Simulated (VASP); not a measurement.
Write the native input for VASP 6.6.1 that does the following.

```yaml
Task: single point
Functional: r2SCAN
Potentials_or_basis: VASP PAW PBE potentials, release 64 (Ga_d, P)
Cutoff: 550 eV
k_mesh: 8 × 8 × 8
Occupations: gaussian, width 0.02 eV
Spin: no spin polarisation
Dipole_correction: no
Further_INCAR_settings: ALGO = Normal; EDIFF = 1e-06; NBANDS = 16
```

Crystal: GaP.

```
CELL_PARAMETERS angstrom
0.00000 2.71944 2.71944
2.71944 0.00000 2.71944
2.71944 2.71944 0.00000
ATOMIC_POSITIONS crystal
Ga 0.00000 0.00000 0.00000
P 0.25000 0.25000 0.25000
```

One way to write it, as run:

POSCAR

```
GaP
1.0
    0.0000000000      2.7194371457      2.7194371457
    2.7194371457      0.0000000000      2.7194371457
    2.7194371457      2.7194371457      0.0000000000
Ga P
1 1
Direct
    0.0000000000      0.0000000000      0.0000000000
    0.2500000000      0.2500000000      0.2500000000
```

INCAR.step1

```
SYSTEM = GaP
  PREC = Accurate
  ENCUT = 550
  ISMEAR = 0
  SIGMA = 0.02
  LREAL = .False.
  LASPH = .True.
  NELM = 120
  NBANDS = 16
  GGA = PE
  ALGO = Normal
  EDIFF = 1E-5
  LWAVE = .True.
  LCHARG = .False.
  GGA_COMPAT = .False.
```

INCAR.step2

```
SYSTEM = GaP
  PREC = Accurate
  ENCUT = 550
  EDIFF = 1E-6
  ISMEAR = 0
  SIGMA = 0.02
  LREAL = .False.
  LASPH = .True.
  NELM = 120
  ALGO = Normal
  ISIF = 2
  LWAVE = .False.
  LCHARG = .True.
  METAGGA = R2SCAN
  LMIXTAU = .True.
  LELF = .True.
  LVHAR = .True.
  NBANDS = 16
  ISTART = 1
  GGA_COMPAT = .False.
```

KPOINTS

```
regular mesh
0
Gamma
  8 8 8
  0 0 0
```

Potentials or basis: VASP PAW PBE potentials, release 64 (Ga_d, P).

The run is started by

```sh
$ cat potpaw_PBE.64/Ga_d/POTCAR potpaw_PBE.64/P/POTCAR > POTCAR
$ cp INCAR.step1 INCAR
$ mpirun -np 1 vasp_std > vasp.out
$ cp INCAR.step2 INCAR
$ mpirun -np 1 vasp_std > vasp.out
```

Results of the run:

| Item | Value |
| --- | --- |
| Pressure | 0.6 GPa |
| Band gap on the k mesh | 1.89 eV (least direct gap 2.40 eV) |

Caveat: the PAW data sets were made with another functional, which shifts forces and pressure a little.

Run time: 100 s on 1 thread of Intel Xeon 8481C (shared host), peak memory 0.18 GiB.
